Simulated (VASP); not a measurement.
Wanted: the native input for a VASP 6.6.1 run.

```yaml
Task: single point
Functional: PBE
Potentials_or_basis: VASP PAW PBE potentials, release 64 (Ta_pv, W_sv, N)
Cutoff: 600 eV
k_mesh: 3 × 3 × 3
Occupations: gaussian, width 0.15 eV
Spin: no spin polarisation
Dipole_correction: no
Further_INCAR_settings: ALGO = Normal; EDIFF = 1e-06; NBANDS = 38
```

The structure of TaW2N4 lies in POSCAR:

```
TaW2N4
1.0
   -2.7499407902      2.7499407902      2.6535190069
    2.7499407902     -2.7499407902      2.6535190069
    2.7499407902      2.7499407902     -2.6535190069
Ta W N
1 2 4
Direct
    0.0000000000      0.0000000000      0.0000000000
    0.5000000000      0.0000000000      0.5000000000
    0.0000000000      0.5000000000      0.5000000000
    0.9451364905      0.4451364905      0.8902729810
    0.0548635095      0.9451364905      0.5000000000
    0.4451364905      0.5548635095      0.5000000000
    0.5548635095      0.0548635095      0.1097270190
```

The cell was generated, and may not be a known phase.

These files were run (other wordings do the same):

INCAR

```
PREC = Accurate ; ENCUT = 600
EDIFF = 1E-6 ; ISMEAR = 0
SIGMA = 0.15 ; LREAL = False
LASPH = True ; NELM = 120
ALGO = Normal ; ISIF = 2
LWAVE = False ; LCHARG = False
GGA = PE ; NBANDS = 38
GGA_COMPAT = False
```

KPOINTS

```
regular mesh
0
Gamma
  3 3 3
```

Potentials or basis: VASP PAW PBE potentials, release 64 (Ta_pv, W_sv, N).

Run with:

```bash
$ cat potpaw_PBE.64/Ta_pv/POTCAR potpaw_PBE.64/W_sv/POTCAR potpaw_PBE.64/N/POTCAR > POTCAR
$ mpirun -np 1 vasp_std > vasp.out
```

It gave:

The pressure is 1.3 GPa, the largest force is 0.170 eV/Å and the band gap on the k mesh is zero (an odd number of electrons rules out a gap without spin polarisation).

Caveat: the k points lie up to 0.55 Å⁻¹ apart, too coarse for converged energies and pressures of a metal; spin-orbit coupling is left out, which moves the levels of the heavy elements; an odd number of electrons without spin polarisation forces a metal; a magnetic or distorted state may lie lower.

It took 30 s on 1 thread of Intel Xeon 8481C, on a shared host, peak memory 0.24 GiB.
